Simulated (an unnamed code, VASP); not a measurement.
**Co in VASP and in the unnamed code**

File INCAR:

```
  PREC = Accurate
  ENCUT = 600
  EDIFF = 1E-6
  ISMEAR = 0
  SIGMA = 0.1
  LREAL = F
  LASPH = T
  NELM = 150
  ALGO = Normal
  ISIF = 3
  LWAVE = F
  LCHARG = F
  ISPIN = 2
  MAGMOM = 1.94
  LORBIT = 11
  LMAXMIX = 4
  GGA = PE
  IBRION = 2
  NSW = 100
  EDIFFG = -0.01
```

File KPOINTS:

```
regular mesh
0
Gamma
  26 26 26
```

Contents of POSCAR:

```
Co
1.0
    0.0000000000      1.7566572351      1.7566572351
    1.7566572351      0.0000000000      1.7566572351
    1.7566572351      1.7566572351      0.0000000000
Co
1
Direct
    0.0000000000      0.0000000000      0.0000000000
```

Input for the unnamed code:

```yaml
crystal:
  lattice:
    - [0.0, 1.7566572351, 1.7566572351]
    - [1.7566572351, 0.0, 1.7566572351]
    - [1.7566572351, 1.7566572351, 0.0]
  atoms:
    - { symbol: Co, position: [0.0, 0.0, 0.0], spin: 1.94 }
basis:
  ecutwfc: 420
kpoints:
  mp_grid: { grid: [26, 26, 26] }
hamiltonian:
  xc: pbe
scf:
  occupations: { method: gaussian, width: 0.1 }
output:
  forces: true
  stress: true
  eigenvalues: true
  populations: true
magnetization:
  spin_polarized: true
relax:
  adjacent_minimum: "off"
  f_tol: 0.01
  max_steps: 80
  cell: { stress_tol: 0.05 }
```

Alike in both runs: task relaxation of cell and atoms; functional PBE; k mesh 26 × 26 × 26; occupations gaussian, width 0.1 eV; collinear spin.

|  | VASP | unnamed code |
| --- | --- | --- |
| version | VASP 6.6.1 | unnamed code |
| potentials or method | VASP PAW PBE potentials, release 64 (Co) | scalar-relativistic, plane waves, PAW |
| plane-wave cutoff (eV) | 600 | 420 |
| valence electrons in the cell | 9 | 17 |

VASP gave:

```
gap on the k mesh at the Fermi level, each at its own relaxed structure (eV)  : none
net moment per atom (μB)                                                      : 1.65
size of the moment on the site where the two differ most (μB)                 : 1.67
relaxed volume (Å³/atom)                                                      : 10.88
relaxed length of the cell vector where the two differ most in proportion (Å) : 2.487
```

Which values does the unnamed code return?

gap on the k mesh at the Fermi level, each at its own relaxed structure (eV): none; net moment per atom (μB): 1.66; size of the moment on the site where the two differ most (μB): 1.73; relaxed volume (Å³/atom): 10.92; relaxed length of the cell vector where the two differ most in proportion (Å): 2.490.

Site moments also hang on the region over which each program counts them. A gap of «none» marks a metal or a gap that the smearing closes. VASP's potentials hold 9 valence electrons a cell and the unnamed code's 17, so a difference there can come from the potentials and not from the codes.
